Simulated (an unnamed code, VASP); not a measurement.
## Two plane-wave programs on AgI

INCAR

```
PREC     = Accurate       # precision mode
ENCUT    = 500            # plane-wave cutoff, eV
EDIFF    = 1E-6           # SCF threshold, eV
ISMEAR   = -1             # smearing method
SIGMA    = 0.05           # smearing width, eV
LREAL    = F              # projectors in reciprocal space
LASPH    = T              # aspherical terms in the spheres
NELM     = 120            # most SCF steps
ALGO     = Normal         # electronic algorithm
ISIF     = 2              # what is computed and relaxed
LWAVE    = F              # write WAVECAR
LCHARG   = F              # write CHGCAR
GGA      = CA             # functional
NBANDS   = 16             # bands
GGA_COMPAT= F
```

File KPOINTS:

```
Automatic mesh
0
Gamma
  7 7 7
```

POSCAR

```
AgI
1.0
    0.0000000000      3.2790904105      3.2790904105
    3.2790904105      0.0000000000      3.2790904105
    3.2790904105      3.2790904105      0.0000000000
I Ag
1 1
Direct
    0.7500000000      0.7500000000      0.7500000000
    0.0000000000      0.0000000000      0.0000000000
```

File input.yaml:

```yaml
crystal:
  lattice:
    - [0.0, 3.2790904105, 3.2790904105]
    - [3.2790904105, 0.0, 3.2790904105]
    - [3.2790904105, 3.2790904105, 0.0]
  atoms:
    - { symbol: I, position: [0.75, 0.75, 0.75] }
    - { symbol: Ag, position: [0.0, 0.0, 0.0] }
hamiltonian:
  xc: lda
  pseudopotentials: { kind: paw }
kpoints:
  mp_grid: { grid: [7, 7, 7] }
scf:
  occupations: { method: fermi_dirac, width: 0.05 }
output:
  forces: true
  stress: true
  eigenvalues: true
  write_density: true
  write_potential: true
  elf: true
  volumetric_format: npy
```

Alike in both runs: task single point; functional LDA; k mesh 7 × 7 × 7; occupations fermi-dirac, width 0.05 eV; no spin polarisation.

```csv
,VASP,unnamed code
version,VASP 6.6.1,unnamed code
potentials or method,"VASP PAW LDA potentials, release 64 (I, Ag)",unnamed-code PAW
plane-wave cutoff (eV),500,420
valence electrons in the cell,18,36
```

```tsv
	VASP	unnamed code	unnamed code less VASP
gap on the k mesh at the Fermi level (eV)	1.09	1.06	-0.033
least direct gap on the mesh (eV)	1.09	1.06	-0.033
pressure (GPa)	-3.1	-3.1	-0.01
```

LDA's correlation is that of Perdew and Zunger in VASP and of Perdew and Wang (1992) in the unnamed code. VASP's potentials hold 18 valence electrons a cell and the unnamed code's 36, so a difference there can come from the potentials and not from the codes.

Spin-orbit coupling is off throughout. Noted on the unnamed code's run: odd divisions of the mesh miss points on the zone boundary, where band edges often lie, so the gap on the mesh can be too wide.

Time and hardware:

|  | VASP | unnamed code |
| --- | --- | --- |
| wall time | not given | 8.9 s |
| run on | 1 core | 2 threads |
| processor | Intel Xeon 8259CL | Intel Xeon at 2.5 GHz (Skylake/Cascade Lake) |
| launch command | `mpirun -np 1 vasp_std > vasp.out` | `dft run input.yaml --threads 2 --pin off --max-ram 5632MiB --backend cpu --events-out ev --progress --plain --runs-dir out` |

Each time is that of a single run on a host shared with other jobs, which can slow it. A run may also have computed things that aren't shown. The unnamed code was a development build. These times show the scale of the cost.
